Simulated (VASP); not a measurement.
HfB3N: relaxation of cell and atoms with PBE

HfB3N:

```
CELL_PARAMETERS angstrom
3.80488 0.00000 0.00000
0.00000 3.80488 0.00000
0.00000 0.00000 3.80488
ATOMIC_POSITIONS crystal
Hf 0.50000 0.50000 0.50000
B 0.50000 0.00000 0.50000
B 0.00000 0.50000 0.50000
B 0.50000 0.50000 0.00000
N 0.00000 0.00000 0.00000
```

The cell was generated, and may not be a known phase.

```json
{
  "Program": "VASP 6.6.1",
  "Task": "relaxation of cell and atoms",
  "Functional": "PBE",
  "Potentials or basis": "VASP PAW PBE potentials, release 64 (Hf_pv, B, N)",
  "Cutoff": "600 eV",
  "k mesh": "4 × 4 × 4",
  "Occupations": "gaussian, width 0.1 eV",
  "Spin": "no spin polarisation",
  "Dipole correction": "no",
  "Further INCAR settings": "ALGO = Normal; EDIFF = 1e-07; IBRION = 2; EDIFFG = -0.04; NSW = 90; ISIF = 3"
}
```

| Quantity | Value |
| --- | --- |
| Relaxed volume | 17.86 Å³/atom |
| Relaxed cell | a = 4.470 Å, b = 4.470 Å, c = 4.470 Å, α = 90.00°, β = 90.00°, γ = 90.00° |
| Space group after relaxing (to 0.1 Å) | Pm-3m (No. 221) |
| Energy gained by relaxing | 778.3 meV/atom |
| Ionic steps | 4 |
| Pressure after relaxing | 0.0 GPa |
| Band gap on the k mesh | zero (bands 12 and 13 overlap by 2.66 eV) |

The path:
```tsv
step	energy change (eV)	largest force (eV/Å)	pressure (GPa)	volume (Å³)
1	0.0000	0.0000	49.62	55.08
2	-3.8815	0.0000	1.47	87.01
3	-3.8897	0.0000	-0.57	90.22
4	-3.8915	0.0000	-0.03	89.29
```

Final structure:
```
Hf B N
1.0
     4.46964    0.00000    0.00000
     0.00000    4.46964    0.00000
     0.00000    0.00000    4.46964
Hf B N
1 3 1
Direct
  0.50000 0.50000 0.50000
  0.50000 0.00000 0.50000
  0.00000 0.50000 0.50000
  0.50000 0.50000 0.00000
  0.00000 0.00000 0.00000
```

Levels at points of the mesh, in eV from the Fermi level:
```
           k point  band 8  band 9  band 10  band 11  band 12  band 13  band 14  band 15  band 16
(0.00, 0.00, 0.00)   -1.40   -1.40    -1.40     1.10     1.10     1.10     2.71     2.71     2.71
(0.50, 0.00, 0.00)   -1.92   -1.23    -1.23    -0.21     0.61     0.61     0.86     0.86     1.89
(0.50, 0.50, 0.00)   -2.33   -1.82    -1.58    -0.50    -0.43    -0.43    -0.07    -0.07     2.66
(0.50, 0.50, 0.50)   -3.21   -2.80    -2.80    -2.80    -1.55    -1.55     0.74     0.74     0.74
```

It took 56 s on 1 thread of Intel(R) Xeon(R) Processor (Emerald Rapids), with other jobs on the host, peak memory 0.18 GiB.

Caveat: the k points lie up to 0.35 Å⁻¹ apart in the final cell, too coarse for converged energies and pressures of a metal; the volume moved by over 15 % at a fixed basis, so the end points are rough; spin-orbit coupling is left out, which moves the levels of the heavy elements.
